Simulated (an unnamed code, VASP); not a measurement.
Pd: VASP beside the unnamed code

Contents of INCAR:

```
ALGO = Normal
EDIFF = 1E-6
ENCUT = 520
GGA = CA
ISIF = 2
ISMEAR = -1
ISPIN = 2
LASPH = True
LCHARG = False
LMAXMIX = 4
LORBIT = 11
LREAL = False
LWAVE = False
MAGMOM = 0.5
NBANDS = 15
NELM = 150
PREC = Accurate
SIGMA = 0.05
```

The input KPOINTS:

```
k-points
0
Gamma
  23 23 23
```

File POSCAR:

```
Pd
1.0
    0.0000000000      1.9942054935      1.9942054935
    1.9942054935      0.0000000000      1.9942054935
    1.9942054935      1.9942054935      0.0000000000
Pd
1
Direct
    0.0000000000      0.0000000000      0.0000000000
```

Input for the unnamed code:

```yaml
crystal:
  lattice:
    - [0.0, 1.9942054935, 1.9942054935]
    - [1.9942054935, 0.0, 1.9942054935]
    - [1.9942054935, 1.9942054935, 0.0]
  atoms:
    - { symbol: Pd, position: [0.0, 0.0, 0.0], spin: 0.5 }
hamiltonian:
  xc: lda
  pseudopotentials:
    kind: paw
    paw:
      Pd: "pseudopotentials/Pd.paw"
basis:
  ecutwfc: 420
  fft_grid_basis: typed
kpoints:
  mp_grid: { grid: [23, 23, 23], shift: [0, 0, 0] }
magnetization:
  spin_polarized: true
scf:
  occupations: { method: fermi_dirac, width: 0.05 }
output:
  stress: true
```

Alike in both runs: task single point; functional LDA; k mesh 23 × 23 × 23; occupations fermi-dirac, width 0.05 eV; collinear spin.

|  | VASP | unnamed code |
| --- | --- | --- |
| version | VASP 6.6.1 | unnamed code |
| potentials or method | VASP PAW LDA potentials, release 64 (Pd) | plane waves (420 eV) with PAW, scalar-relativistic |
| plane-wave cutoff (eV) | 520 | 420 |
| valence electrons in the cell | 10 | 18 |

VASP gave:

| Property | Result |
| --- | --- |
| pressure (GPa) | -18.8 |
| net moment per atom (μB) | 0.01 |

Question: Which values does the unnamed code return?

Answer: Pressure (GPa): -19.1; net moment per atom (μB): 0.00.

The unnamed code warns that its potentials were made for another functional, while VASP's fit it. LDA's correlation is that of Perdew and Zunger in VASP and of Perdew and Wang (1992) in the unnamed code. VASP's potentials hold 10 valence electrons a cell and the unnamed code's 18, so a difference there can come from the potentials and not from the codes. The unnamed code's warnings: seeded moment not kept.
